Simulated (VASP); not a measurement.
# In3H2 (P-3m1) in VASP: a series of runs

Runs on In3H2. Level: PBE. Tasks: single point, relaxation of cell and atoms.

Program: VASP 6.6.1. These are calculated values, not measurements. Logs are shortened: lines on timing, memory, paths and dates and some standing lists are left out, and cuts for length are marked.

## 1. The cell of the first run

Symmetry: P-3m1, No. 164, trigonal system. Conventional cell: a = 3.948 Å, b = 3.948 Å, c = 6.142 Å, α = 90.00°, β = 90.00°, γ = 120.00°. Within 3.6 Å of In (site symmetry -3m) lie 6 H at 2.73 Å and 6 In at 3.15 Å. In (site symmetry 3m) has 4 H at 2.38 to 2.46 Å and 6 In at 2.89 to 3.15 Å within 3.2 Å. Within 3.1 Å of H (site symmetry 3m) lie 7 In at 2.38 to 2.73 Å.

## 2. Single point, PBE

INCAR

```
SYSTEM = In3H2
  PREC = Accurate
  ENCUT = 520
  EDIFF = 1E-6
  ISMEAR = 0
  SIGMA = 0.1
  LREAL = .False.
  LASPH = .True.
  NELM = 100
  ALGO = Normal
  ISIF = 2
  LWAVE = .False.
  LCHARG = .False.
  GGA = PE
  NBANDS = 28
```

KPOINTS

```
Automatic mesh
0
Gamma
  6 6 4
  0 0 0
```

POSCAR

```
In3H2
1.0
    3.9480340672      0.0000000000      0.0000000000
   -1.9740170336      3.4190977972      0.0000000000
    0.0000000000      0.0000000000      6.1424997036
In H
3 2
Direct
    0.0000000000      0.0000000000      0.0000000000
    0.3333333333      0.6666666667      0.6450000000
    0.6666666667      0.3333333333      0.3550000000
    0.3333333333      0.6666666667      0.2450000000
    0.6666666667      0.3333333333      0.7550000000
```

Potentials or basis: VASP PAW PBE potentials, release 64 (In_d, H).

On the command line:

```
$ cat potpaw_PBE.64/In_d/POTCAR potpaw_PBE.64/H/POTCAR > POTCAR
$ mpirun -np 1 vasp_std > vasp.out
```

OUTCAR:

```text
SYSTEM = In3H2
   PREC = Accurate
   ENCUT = 520
   EDIFF = 1E-6
   ISMEAR = 0
   LREAL = .False.
   LASPH = .True.
   NELM = 100
   ISIF = 2
   GGA = PE

 ion  position               nearest neighbor table
   1  0.000  0.000  0.000-   2 3.15   3 3.15   2 3.15   3 3.15   3 3.15   2 3.15
   2  0.333  0.667  0.645-   5 2.38   5 2.38   5 2.38   3 2.89   3 2.89   3 2.89   1 3.15   1 3.15
                             1 3.15
   3  0.667  0.333  0.355-   4 2.38   4 2.38   4 2.38   2 2.89   2 2.89   2 2.89   1 3.15   1 3.15
                             1 3.15
   4  0.333  0.667  0.245-   3 2.38   3 2.38   3 2.38
   5  0.667  0.333  0.755-   2 2.38   2 2.38   2 2.38

  LATTYP: Found a hexagonal cell.
 ALAT       =     3.9480340672
 C/A-ratio  =     1.5558375635

  Lattice vectors:

 A1 = (   3.9480340672,   0.0000000000,   0.0000000000)
 A2 = (  -1.9740170336,   3.4190977972,   0.0000000000)
 A3 = (   0.0000000000,   0.0000000000,   6.1424997036)

Analysis of symmetry for initial positions (statically):
=====================================================================
 Subroutine PRICEL returns:
 Original cell was already a primitive cell.

 Routine SETGRP: Setting up the symmetry group for a
 hexagonal supercell.

 Subroutine GETGRP returns: Found 12 space group operations
 (whereof 12 operations were pure point group operations)
 out of a pool of 24 trial point group operations.

The static configuration has the point symmetry D_3d.

Analysis of symmetry for dynamics (positions and initial velocities):
=====================================================================
 Subroutine PRICEL returns:
 Original cell was already a primitive cell.

 Routine SETGRP: Setting up the symmetry group for a
 hexagonal supercell.

 Subroutine GETGRP returns: Found 12 space group operations
 (whereof 12 operations were pure point group operations)
 out of a pool of 24 trial point group operations.

The dynamic configuration has the point symmetry D_3d.

 Subroutine INISYM returns: Found 12 space group operations
 (whereof 12 operations are pure point group operations),
 and found     1 'primitive' translations

----------------------------------------------------------------------------------------

                                     Primitive cell

  volume of cell :      82.9159

  direct lattice vectors                    reciprocal lattice vectors
     3.948034067  0.000000000  0.000000000     0.253290621  0.146237408  0.000000000
    -1.974017034  3.419097797  0.000000000     0.000000000  0.292474816  0.000000000
     0.000000000  0.000000000  6.142499704     0.000000000  0.000000000  0.162800171

  length of vectors
     3.948034067  3.948034067  6.142499704     0.292474816  0.292474816  0.162800171

  position of ions in fractional coordinates (direct lattice)
     0.000000000  0.000000000  0.000000000
     0.333333333  0.666666667  0.645000000
     0.666666667  0.333333333  0.355000000
     0.333333333  0.666666667  0.245000000
     0.666666667  0.333333333  0.755000000

  ion indices of the primitive-cell ions
   primitive index   ion index
                 1           1
                 2           2
                 3           3
                 4           4
                 5           5

----------------------------------------------------------------------------------------

 KPOINTS: Automatic mesh

Automatic generation of k-mesh.
 Grid dimensions read from file:
 generate k-points for:    6    6    4

 Generating k-lattice:

  Cartesian coordinates                     Fractional coordinates (reciprocal lattice)
     0.042215103  0.024372901  0.000000000     0.166666667  0.000000000  0.000000000
     0.000000000  0.048745803  0.000000000     0.000000000  0.166666667  0.000000000
     0.000000000  0.000000000  0.040700043     0.000000000  0.000000000  0.250000000

  Length of vectors
     0.048745803  0.048745803  0.040700043

  Shift w.r.t. Gamma in fractional coordinates (k-lattice)
     0.000000000  0.000000000  0.000000000

 Subroutine IBZKPT returns following result:
 ===========================================

 Found     24 irreducible k-points:

 Following reciprocal coordinates:
            Coordinates               Weight
  0.000000  0.000000  0.000000      1.000000
  0.166667  0.000000  0.000000      6.000000
  0.333333 -0.000000  0.000000      6.000000
  0.500000  0.000000  0.000000      3.000000
  0.166667  0.166667  0.000000      6.000000
  0.333333  0.166667  0.000000     12.000000
[... 16 lines left out ...]
  0.333333  0.166667  0.500000     12.000000
  0.333333  0.333333  0.500000      2.000000
   k-points           NKPTS =     24   k-points in BZ     NKDIM =     24   number of bands    NBANDS=     28
   number of dos      NEDOS =    301   number of ions     NIONS =      5
   total plane-waves  NPLWV =  43200
   dimension x,y,z NGX =    30 NGY =   30 NGZ =   48
   dimension x,y,z NGXF=    60 NGYF=   60 NGZF=   96
   ions per type =               3   2
   NGX,Y,Z   is equivalent  to a cutoff of  12.63, 12.63, 12.99 a.u.
   NGXF,Y,Z  is equivalent  to a cutoff of  25.27, 25.27, 25.98 a.u.
 SYSTEM =  In3H2
   PREC   = accura    normal or accurate (medium, high low for compatibility)
   ISTART =      0    job   : 0-new  1-cont  2-samecut
   ICHARG =      2    charge: 1-file 2-atom 10-const
   ISPIN  =      1    spin polarized calculation?
   LNONCOLLINEAR =      F non collinear calculations
   LSORBIT =      F    spin-orbit coupling
   LASPH  =      T    aspherical Exc in radial PAW
   ENCUT  =  520.0 eV  38.22 Ry    6.18 a.u.   7.34  7.34 11.42*2*pi/ulx,y,z
   NELM   =    100;   NELMIN=  2; NELMDL= -5     # of ELM steps
   EDIFF  = 0.1E-05   stopping-criterion for ELM
   LREAL  =      F    real-space projection
   EDIFFG = 0.1E-04   stopping-criterion for IOM
   NSW    =      0    number of steps for IOM
   IBRION =     -1    ionic relax: 0-MD 1-quasi-New 2-CG
   NFREE  =      0    steps in history (QN), initial steepest desc. (CG)
   ISIF   =      2    stress and relaxation
   ISYM   =      2    0-nonsym 1-usesym 2-fastsym
   POTIM  = 0.5000    time-step for ionic-motion
   TEBEG  =    0.0;   TEEND  =   0.0 temperature during run
   PSTRESS=    0.0 pullay stress
   NELECT =      41.0000    total number of electrons
   NUPDOWN=      -1.0000    fix difference up-down
   EMIN   =  10.00;   EMAX   =-10.00  energy-range for DOS
   EFERMI =   0.00;   METHOD = LEGACY
   ISMEAR =     0;   SIGMA  =   0.10  broadening in eV -4-tet -1-fermi 0-gaus
   EFERMI_NEDOS =   21; number of points for ismear=-14 and -15
   IALGO  =     38    algorithm
   IMIX   =      4    mixing-type and parameters
     AMIX     =   0.40;   BMIX     =  1.00
     AMIX_MAG =   1.60;   BMIX_MAG =  1.00
  volume/ion in A,a.u.               =      16.58       111.91
  Fermi-wavevector in a.u.,A,eV,Ry     =   1.294564  2.446372 22.801956  1.675896
  Thomas-Fermi vector in A             =   2.426139
   LORBIT       =      0    0 simple, 1 ext, 2 COOP (PROOUT), +10 PAW based schemes
   GGA     = PE    functional components
   LHFCALC =     F    Hartree Fock is set to
   AEXX    =    0.0000 exact exchange contribution
   IVDW    =     0    specifies the selected vdW correction
   LEPSILON=     F    determine dielectric tensor
   LRPA    =     F    only Hartree local field effects (RPA)
 non-spin polarized calculation
 Gauss-broadening in eV      SIGMA  =   0.10
  energy-cutoff  :      520.00
  volume of cell :       82.92
 maximum number of plane-waves:      2273
 NGX is ok and might be reduce to    30

 number of electron      40.9999984 magnetization

 Free energy of the ion-electron system (eV)
  ---------------------------------------------------
  ext. energy  EPLUGINS =         0.00000000
  ---------------------------------------------------
  free energy    TOTEN  =       -11.68359592 eV

  energy without entropy =      -11.67078446  energy(sigma->0) =      -11.67719019

 E-fermi :   7.3081     XC(G=0): -10.3574

 val. band max:        7.1459239747   @ k =   0.5000   0.0000   0.5000
 cond. band min:       7.3261159645   @ k =   0.1667   0.0000   0.5000
 fundamental gap:      0.1801919899
 Fermi energy:         7.3080603316

 k-point     1 :       0.0000    0.0000    0.0000
  band No.  band energies     occupation
      1      -7.8125      2.00000
      2      -7.8125      2.00000
      3      -7.5964      2.00000
      4      -7.5034      2.00000
      5      -7.5034      2.00000
      6      -7.3673      2.00000
[... 20 lines left out ...]
     27      14.3051      0.00000
     28      14.3052      0.00000

 k-point     2 :       0.1667    0.0000    0.0000
  band No.  band energies     occupation
      1      -7.7874      2.00000
      2      -7.7579      2.00000
      3      -7.5965      2.00000
      4      -7.5188      2.00000
      5      -7.4748      2.00000
      6      -7.3500      2.00000
[... 20 lines left out ...]
     27      13.9196      0.00000
     28      14.3875      0.00000

 k-point     3 :       0.3333   -0.0000    0.0000
  band No.  band energies     occupation
      1      -7.7271      2.00000
      2      -7.6595      2.00000
      3      -7.6176      2.00000
      4      -7.4789      2.00000
      5      -7.4200      2.00000
      6      -7.4175      2.00000
[... 20 lines left out ...]
     27      13.4461      0.00000
     28      14.9671      0.00000

 k-point     4 :       0.5000    0.0000    0.0000
  band No.  band energies     occupation
      1      -7.6869      2.00000
      2      -7.6804      2.00000
      3      -7.5974      2.00000
      4      -7.4323      2.00000
      5      -7.3957      2.00000
      6      -7.3688      2.00000
[... 20 lines left out ...]
     27      13.1683      0.00000
     28      15.6731      0.00000

 k-point     5 :       0.1667    0.1667    0.0000
  band No.  band energies     occupation
      1      -7.7535      2.00000
      2      -7.6589      2.00000
      3      -7.5824      2.00000
      4      -7.5487      2.00000
      5      -7.4357      2.00000
      6      -7.4097      2.00000
[... 20 lines left out ...]
     27      14.7554      0.00000
     28      15.5365      0.00000

 k-point     6 :       0.3333    0.1667    0.0000
  band No.  band energies     occupation
      1      -7.7170      2.00000
      2      -7.6227      2.00000
      3      -7.5726      2.00000
      4      -7.4970      2.00000
      5      -7.4668      2.00000
      6      -7.3815      2.00000
[... 463 lines left out ...]
      5      -7.4496      2.00000
      6      -7.3806      2.00000
[... 20 lines left out ...]
     27      12.5300      0.00000
     28      15.5767      0.00000

 k-point    22 :       0.1667    0.1667    0.5000
  band No.  band energies     occupation
      1      -7.7413      2.00000
      2      -7.7040      2.00000
      3      -7.5658      2.00000
      4      -7.5453      2.00000
      5      -7.4051      2.00000
      6      -7.3745      2.00000
[... 20 lines left out ...]
     27      14.2714      0.00000
     28      15.1218      0.00000

 k-point    23 :       0.3333    0.1667    0.5000
  band No.  band energies     occupation
      1      -7.7406      2.00000
      2      -7.6054      2.00000
      3      -7.5671      2.00000
      4      -7.4811      2.00000
      5      -7.3876      2.00000
      6      -7.3638      2.00000
[... 20 lines left out ...]
     27      13.6950      0.00000
     28      14.5257      0.00000

 k-point    24 :       0.3333    0.3333    0.5000
  band No.  band energies     occupation
      1      -7.6980      2.00000
      2      -7.5284      2.00000
      3      -7.5284      2.00000
      4      -7.4742      2.00000
      5      -7.4742      2.00000
      6      -7.4296      2.00000
[... 20 lines left out ...]
     27      12.6464      0.00000
     28      15.4755      0.00000

------------------------ aborting loop because EDIFF is reached ----------------------------------------

  FORCE on cell =-STRESS in cart. coord.  units (eV):
  Direction    XX          YY          ZZ          XY          YZ          ZX
  --------------------------------------------------------------------------------------
  -------------------------------------------------------------------------------------
  Total        2.4667015      2.4667015      5.5842546     -0.0000000     -0.0000000     -0.0000000
  in kB       47.6639053     47.6639053    107.9041713     -0.0000000     -0.0000000     -0.0000000
  external PRESSURE =      67.7439939 kB  Pullay stress =       0.0000000 kB

 VOLUME and BASIS-vectors are now :
 -----------------------------------------------------------------------------
  energy-cutoff  :      520.00
  volume of cell :       82.92
      direct lattice vectors                 reciprocal lattice vectors
     3.948034067  0.000000000  0.000000000     0.253290621  0.146237408  0.000000000
    -1.974017034  3.419097797  0.000000000     0.000000000  0.292474816  0.000000000
     0.000000000  0.000000000  6.142499704     0.000000000  0.000000000  0.162800171

 POSITION                                       TOTAL-FORCE (eV/Angst)
 -----------------------------------------------------------------------------------
      0.00000      0.00000      0.00000         0.000000      0.000000      0.000000
     -0.00000      2.27940      3.96191         0.000000      0.000000      1.127135
      1.97402      1.13970      2.18059        -0.000000     -0.000000     -1.127135
     -0.00000      2.27940      1.50491         0.000000     -0.000000     -0.350221
      1.97402      1.13970      4.63759        -0.000000      0.000000      0.350221
 -----------------------------------------------------------------------------------
    total drift:                                0.000000      0.000000     -0.000000

  FREE ENERGIE OF THE ION-ELECTRON SYSTEM (eV)
  ---------------------------------------------------
  free  energy   TOTEN  =       -11.6835959222 eV

  energy  without entropy=      -11.6707844552  energy(sigma->0) =      -11.67719019
```

Run time: 40 s. Hardware: 1 thread of Intel Xeon Platinum 8488C (Sapphire Rapids), shared host; peak memory 0.21 GiB.

Results:

- Free energy: -11.6836 eV
- Pressure: 6.8 GPa
- Largest force: 1.127 eV/Å
- Band gap on the k mesh: zero (an odd number of electrons rules out a gap without spin polarisation)

Forces in eV/Å, atoms in the order of the input:
```
In   0.000  0.000  0.000
In   0.000  0.000  1.127
In   0.000  0.000 -1.127
H    0.000  0.000 -0.350
H    0.000  0.000  0.350
```

Caveat: the stress differs along the axes, from 5 to 11 GPa; spin-orbit coupling is left out, which moves the levels of the heavy elements; forces of over 1 eV/Å act on the atoms, so gaps and moduli don't describe the material at rest.

(Continued in part 2 of 2.)

The gap in the log of VASP goes by the Fermi energy; the results here count the filled bands.